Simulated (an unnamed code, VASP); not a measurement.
Two plane-wave programs on Ca3C8

```
Ca C
1.0
     4.91204    0.00000    0.00000
    -2.45602    4.25395    0.00000
     0.00000    0.00000    3.54014
Ca C
3 8
Direct
  0.50000 0.00000 0.50000
  0.00000 0.50000 0.50000
  0.50000 0.50000 0.50000
  0.83333 0.66667 0.00000
  0.83333 0.16667 0.00000
  0.33333 0.66667 0.00000
  0.33333 0.16667 0.00000
  0.66667 0.83333 0.00000
  0.66667 0.33333 0.00000
  0.16667 0.83333 0.00000
  0.16667 0.33333 0.00000
```

Alike in both runs: task relaxation of cell and atoms; functional PBE; k mesh 6 × 6 × 6; occupations gaussian, width 0.1 eV; no spin polarisation.

|  | VASP | unnamed code |
| --- | --- | --- |
| version | VASP 6.6.1 | unnamed code |
| potentials or method | VASP PAW PBE potentials, release 64 (Ca_sv, C), cutoff 600 eV | scalar-relativistic, plane waves, PAW |
| valence electrons in the cell | 62 | 62 |

```tsv
	VASP	unnamed code	unnamed code less VASP
gap on the k mesh at the Fermi level, each at its own relaxed structure (eV)	none	none	-
relaxed volume (Å³/atom)	9.61	9.60	-0.008
relaxed cell length with the largest relative difference (Å)	4.350	4.356	+0.0054
```

A gap of «none» marks a metal or a gap that the smearing closes.

Noted on VASP's run: the volume moved by over 15 %.

Cost of the runs:

|  | VASP | unnamed code |
| --- | --- | --- |
| wall time | not given | 157 s |
| run on | 1 core | 1 thread |
| processor | Intel Xeon 6975P-C (Granite Rapids) | Intel Xeon at 2.5 GHz (Skylake/Cascade Lake) |
| launch command | `mpirun -np 1 vasp_std > vasp.out` | `dft run input.yaml --threads 1 --pin off --max-ram 2560MiB --backend cpu --events-out ev --progress --plain --runs-dir out` |

Each time is that of a single run on a host shared with other jobs, which can slow it. The unnamed code's time covers its whole relaxation, of 10 steps. The unnamed code was a development build.
